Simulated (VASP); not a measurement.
# In3GaP4 (R3m) in VASP: single point with PBE

Aim: the single point of In3GaP4 with PBE.

Everything below comes from runs of VASP 6.6.1. Logs are shortened: lines on timing, memory, paths and dates and some standing lists are left out, and cuts for length are marked.

### 1 The cell of the first run

Symmetry: R3m, No. 160, trigonal system. The conventional cell has a = 4.098 Å, b = 4.098 Å, c = 40.248 Å, α = 90.00°, β = 90.00°, γ = 120.00°. Within 3.1 Å of Ga (site symmetry 3m) lie 4 P at 2.36 to 2.47 Å. In (site symmetry 3m) has 4 P at 2.53 to 2.56 Å within 3.3 Å. In (site symmetry 3m) has 4 P at 2.53 to 2.55 Å within 3.3 Å. Within 3.3 Å of In (site symmetry 3m) lie 4 P at 2.53 to 2.55 Å. P (site symmetry 3m) has 3 Ga at 2.47 Å and 1 In at 2.56 Å within 3.3 Å. Within 3.3 Å of P (site symmetry 3m) lie 4 In at 2.53 to 2.55 Å. Within 3.3 Å of P (site symmetry 3m) lie 4 In at 2.53 to 2.55 Å. Within 3.1 Å of P (site symmetry 3m) lie 1 Ga at 2.36 Å and 3 In at 2.53 Å.

### 2 Single point, PBE

INCAR reads:

```
SYSTEM = In3GaP4
PREC = Accurate
ENCUT = 570
EDIFF = 1E-6
ISMEAR = -1
SIGMA = 0.02
LREAL = .False.
LASPH = .True.
NELM = 120
ALGO = Normal
ISIF = 2
LWAVE = .False.
LCHARG = .True.
GGA = PE
LVHAR = .True.
NBANDS = 46
GGA_COMPAT = .False.
KPAR = 8
```

KPOINTS reads:

```
Automatic mesh
0
Gamma
  8 8 8
  0 0 0
```

POSCAR reads:

```
In3GaP4
1.0
    2.0489609394      1.1829681499     13.4160019928
   -2.0489609394      1.1829681499     13.4160019928
    0.0000000000     -2.3659362998     13.4160019928
Ga In P
1 3 4
Direct
    1.0002957054      0.0002957054      0.0002957054
    0.2524361742      0.2524361742      0.2524361742
    0.5000764354      0.5000764354      0.5000764354
    0.7477629142      0.7477629142      0.7477629142
    0.3160865723      0.3160865723      0.3160865723
    0.5633765495      0.5633765495      0.5633765495
    0.8110632141      0.8110632141      0.8110632141
    0.0589024351      0.0589024351      0.0589024351
```

Potentials or basis: VASP PAW PBE potentials, release 64 (Ga_d, In_d, P).

The run is started by

```bash
> cat potpaw_PBE.64/Ga_d/POTCAR potpaw_PBE.64/In_d/POTCAR potpaw_PBE.64/P/POTCAR > POTCAR
> mpirun -np 8 vasp_std > vasp.out
```

OUTCAR:

```text
SYSTEM = In3GaP4
   PREC = Accurate
   ENCUT = 570
   EDIFF = 1E-6
   ISMEAR = -1
   LREAL = .False.
   LASPH = .True.
   NELM = 120
   ISIF = 2
   GGA = PE

 ion  position               nearest neighbor table
   1  0.000  0.000  0.000-   8 2.36   5 2.47   5 2.47   5 2.47
   2  0.252  0.252  0.252-   6 2.53   6 2.53   6 2.53   5 2.56
   3  0.500  0.500  0.500-   7 2.53   7 2.53   7 2.53   6 2.55
   4  0.748  0.748  0.748-   8 2.53   8 2.53   8 2.53   7 2.55
   5  0.316  0.316  0.316-   1 2.47   1 2.47   1 2.47   2 2.56
   6  0.563  0.563  0.563-   2 2.53   2 2.53   2 2.53   3 2.55
   7  0.811  0.811  0.811-   3 2.53   3 2.53   3 2.53   4 2.55
   8  0.059  0.059  0.059-   1 2.36   4 2.53   4 2.53   4 2.53

  LATTYP: Found a trigonal (rhomboedric) cell.
 ALAT       =    13.6230233078
 COS(alpha) =     0.9547571083

  Lattice vectors:

 A1 = (   2.0489609394,   1.1829681499,  13.4160019928)
 A2 = (  -2.0489609394,   1.1829681499,  13.4160019928)
 A3 = (   0.0000000000,  -2.3659362998,  13.4160019928)

Analysis of symmetry for initial positions (statically):
=====================================================================
 Subroutine PRICEL returns:
 Original cell was already a primitive cell.

 Routine SETGRP: Setting up the symmetry group for a
 trigonal (rhombohedral) supercell.

 Subroutine GETGRP returns: Found  6 space group operations
 (whereof  6 operations were pure point group operations)
 out of a pool of 12 trial point group operations.

The static configuration has the point symmetry C_3v.

Analysis of symmetry for dynamics (positions and initial velocities):
=====================================================================
 Subroutine PRICEL returns:
 Original cell was already a primitive cell.

 Routine SETGRP: Setting up the symmetry group for a
 trigonal (rhombohedral) supercell.

 Subroutine GETGRP returns: Found  6 space group operations
 (whereof  6 operations were pure point group operations)
 out of a pool of 12 trial point group operations.

The dynamic configuration has the point symmetry C_3v.

 Subroutine INISYM returns: Found  6 space group operations
 (whereof  6 operations are pure point group operations),
 and found     1 'primitive' translations

----------------------------------------------------------------------------------------
[... 108 lines left out ...]
   NSW    =      0    number of steps for IOM
   IBRION =     -1    ionic relax: 0-MD 1-quasi-New 2-CG
   NFREE  =      0    steps in history (QN), initial steepest desc. (CG)
   ISIF   =      2    stress and relaxation
   ISYM   =      2    0-nonsym 1-usesym 2-fastsym
   POTIM  = 0.5000    time-step for ionic-motion
   TEBEG  =    0.0;   TEEND  =   0.0 temperature during run
   PSTRESS=    0.0 pullay stress
   NELECT =      72.0000    total number of electrons
   NUPDOWN=      -1.0000    fix difference up-down
   EMIN   =  10.00;   EMAX   =-10.00  energy-range for DOS
   EFERMI =   0.00;   METHOD = LEGACY
   ISMEAR =    -1;   SIGMA  =   0.02  broadening in eV -4-tet -1-fermi 0-gaus
   EFERMI_NEDOS =   21; number of points for ismear=-14 and -15
   IALGO  =     38    algorithm
   IMIX   =      4    mixing-type and parameters
     AMIX     =   0.40;   BMIX     =  1.00
     AMIX_MAG =   1.60;   BMIX_MAG =  1.00
  volume/ion in A,a.u.               =      24.39       164.58
  Fermi-wavevector in a.u.,A,eV,Ry     =   1.174245  2.219001 18.760404  1.378851
  Thomas-Fermi vector in A             =   2.310645
   LORBIT       =      0    0 simple, 1 ext, 2 COOP (PROOUT), +10 PAW based schemes
   GGA     = PE    functional components
   LHFCALC =     F    Hartree Fock is set to
   AEXX    =    0.0000 exact exchange contribution
   IVDW    =     0    specifies the selected vdW correction
   LEPSILON=     F    determine dielectric tensor
   LRPA    =     F    only Hartree local field effects (RPA)
 non-spin polarized calculation
  energy-cutoff  :      570.00
  volume of cell :      195.11
 maximum number of plane-waves:      6068
 NGX is ok and might be reduce to   108
   NGX = 53   NGY = 53   NGZ = 53

 number of electron      71.9999997 magnetization

 Free energy of the ion-electron system (eV)
  ---------------------------------------------------
  ext. energy  EPLUGINS =         0.00000000
  ---------------------------------------------------
  free energy    TOTEN  =       -34.10880244 eV

  energy without entropy =      -34.10880243  energy(sigma->0) =      -34.10880243

 E-fermi :   5.2102     XC(G=0):  -9.3228

 val. band max:        4.9394055589   @ k =   0.0000   0.0000   0.0000
 cond. band min:       5.4507835485   @ k =   0.0000   0.0000   0.0000
 fundamental gap:      0.5113779896
 Fermi energy:         5.2102042323

 k-point     1 :       0.0000    0.0000    0.0000
  band No.  band energies     occupation
      1      -9.7808      2.00000
      2      -9.7175      2.00000
      3      -9.7175      2.00000
      4      -9.6627      2.00000
      5      -9.6627      2.00000
      6      -9.3568      2.00000
[... 1165 lines left out ...]
     45       9.9864      0.00000
     46      10.1429      0.00000

 [... further k-points ...]

------------------------ aborting loop because EDIFF is reached ----------------------------------------

  FORCE on cell =-STRESS in cart. coord.  units (eV):
  Direction    XX          YY          ZZ          XY          YZ          ZX
  --------------------------------------------------------------------------------------
  -------------------------------------------------------------------------------------
  Total        2.1404433      2.1404433      2.2096225      0.0000000      0.0000000      0.0000000
  in kB       17.5765330     17.5765330     18.1446068      0.0000000      0.0000000      0.0000000
  external PRESSURE =      17.7658909 kB  Pullay stress =       0.0000000 kB

 VOLUME and BASIS-vectors are now :
 -----------------------------------------------------------------------------
  energy-cutoff  :      570.00
  volume of cell :      195.11
      direct lattice vectors                 reciprocal lattice vectors
     2.048960939  1.182968150 13.416001993     0.244026126  0.140888549  0.024845951
    -2.048960939  1.182968150 13.416001993    -0.244026126  0.140888549  0.024845951
     0.000000000 -2.365936300 13.416001993     0.000000000 -0.281777099  0.024845951

 POSITION                                       TOTAL-FORCE (eV/Angst)
 -----------------------------------------------------------------------------------
      0.00000      0.00000      0.01190         0.000000      0.000000     -0.061946
      0.00000      0.00000     10.16005         0.000000     -0.000000      0.017214
      0.00000      0.00000     20.12708         0.000000     -0.000000      0.008860
      0.00000      0.00000     30.09597         0.000000     -0.000000      0.013827
      0.00000      0.00000     12.72185         0.000000     -0.000000      0.007172
      0.00000      0.00000     22.67478         0.000000     -0.000000     -0.008704
      0.00000      0.00000     32.64368         0.000000     -0.000000     -0.008935
      0.00000      0.00000      2.37071         0.000000      0.000000      0.032512
 -----------------------------------------------------------------------------------
    total drift:                                0.000000     -0.000000      0.000397

  FREE ENERGIE OF THE ION-ELECTRON SYSTEM (eV)
  ---------------------------------------------------
  free  energy   TOTEN  =       -34.1088024401 eV

  energy  without entropy=      -34.1088024268  energy(sigma->0) =      -34.10880243
```

OSZICAR:

```text
N       E                     dE             d eps       ncg     rms          rms(c)
DAV:   1     0.717521885646E+03    0.71752E+03   -0.34346E+04  6244   0.204E+03
DAV:   2     0.785912613019E+02   -0.63893E+03   -0.61953E+03  6052   0.533E+02
[... 15 lines left out ...]
DAV:  18    -0.341088364212E+02    0.27753E-05   -0.23203E-07  3980   0.484E-03    0.352E-01
DAV:  19    -0.341088573938E+02   -0.20973E-04   -0.89376E-06  5948   0.184E-02    0.495E-01
DAV:  20    -0.341088139178E+02    0.43476E-04   -0.42530E-05  7832   0.364E-02    0.303E-01
DAV:  21    -0.341088053049E+02    0.86130E-05   -0.27262E-05  7024   0.235E-02    0.182E-01
DAV:  22    -0.341088023951E+02    0.29098E-05   -0.91033E-06  6982   0.163E-02    0.746E-02
DAV:  23    -0.341088024401E+02   -0.44942E-07   -0.13281E-06  4358   0.692E-03
   1 F= -.34108802E+02 E0= -.34108802E+02  d E =-.132506E-07
```

stdout:

```text
POSCAR found type information on POSCAR GaInP
 POSCAR found :  3 types and       8 ions
 scaLAPACK will be used
 -----------------------------------------------------------------------------
|                                                                             |
|           W    W    AA    RRRRR   N    N  II  N    N   GGGG   !!!           |
|           W    W   A  A   R    R  NN   N  II  NN   N  G    G  !!!           |
|           W    W  A    A  R    R  N N  N  II  N N  N  G       !!!           |
|           W WW W  AAAAAA  RRRRR   N  N N  II  N  N N  G  GGG   !            |
|           WW  WW  A    A  R   R   N   NN  II  N   NN  G    G                |
|           W    W  A    A  R    R  N    N  II  N    N   GGGG   !!!           |
|                                                                             |
|     For optimal performance we recommend to set                             |
|     This setting can greatly improve the performance of VASP for DFT.       |
|     The default, NCORE=1 might be grossly inefficient on modern             |
|     multi-core architectures or massively parallel machines. Do your        |
|     Unfortunately you need to use the default for GW and RPA                |
|     calculations (for HF NCORE is supported but not extensively tested      |
|     yet).                                                                   |
|                                                                             |
 -----------------------------------------------------------------------------

 LDA part: xc-table for (Slater+PW92), standard interpolation
 POSCAR, INCAR and KPOINTS ok, starting setup
 FFT: planning ... GRIDC
 FFT: planning ... GRID_SOFT
 FFT: planning ... GRID
 WAVECAR not read
 entering main loop
```

It took 38 min on 8 MPI ranks of AMD EPYC 7R43 (Zen 3), shared host; peak memory 2.4 GiB.

What came out:

```yaml
Free_energy: -34.1088 eV
Pressure: 1.8 GPa
Largest_force: 0.062 eV/Å
Band_gap_on_the_k_mesh: 0.51 eV
```

Forces on the atoms (eV/Å):
```
Ga   0.000  0.000 -0.062
In   0.000  0.000  0.017
In   0.000  0.000  0.009
In   0.000  0.000  0.014
P    0.000  0.000  0.007
P    0.000  0.000 -0.009
P    0.000  0.000 -0.009
P    0.000  0.000  0.033
```

Caveat: semilocal functionals underestimate gaps, and a narrow one can read as zero; spin-orbit coupling is left out, which moves the levels of the heavy elements. A k mesh can miss the band edges.
